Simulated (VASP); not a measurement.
Crystal: TaC.

```
Ta C
1.0
     0.00000    2.22300    2.22300
     2.22300    0.00000    2.22300
     2.22300    2.22300    0.00000
Ta C
1 1
Direct
  0.00000 0.00000 0.00000
  0.50000 0.50000 0.50000
```

Base run:

```yaml
Program: VASP 6.6.1
Functional: PBE
Potentials_or_basis: VASP PAW PBE potentials, release 64 (Ta_pv, C)
Cutoff: 600 eV
k_mesh: 10 × 10 × 10
Occupations: gaussian, width 0.012 eV
Spin: no spin polarisation
```

Its results: band gap on the k mesh zero (an odd number of electrons rules out a gap without spin polarisation); pressure 7.2 GPa.

Problem. The run is repeated on the same cell with these changes: functional from PBE to r2SCAN; cutoff from 600 eV to 660 eV; occupations from gaussian, width 0.012 eV to fermi-dirac, width 0.05 eV. What comes out?

Solution. Band gap on the k mesh zero (an odd number of electrons rules out a gap without spin polarisation); pressure 4.8 GPa.

Caveats: the cell stands under pressure; spin-orbit coupling is left out, which moves the levels of the heavy elements; an odd number of electrons without spin polarisation forces a metal; a magnetic or distorted state may lie lower; the PAW data sets were made with another functional, which shifts forces and pressure a little (at least some runs).

Wall time of the runs with 2 atoms in the input: PBE single point, 19 s; r2SCAN single point, 71 s. They ran on one MPI rank of Intel Xeon Platinum 8259CL (Skylake/Cascade Lake). Launch command: `mpirun -np 1 vasp_std > vasp.out`. Each time covers all that its run computed. The hosts were shared with other jobs, which can slow a run.
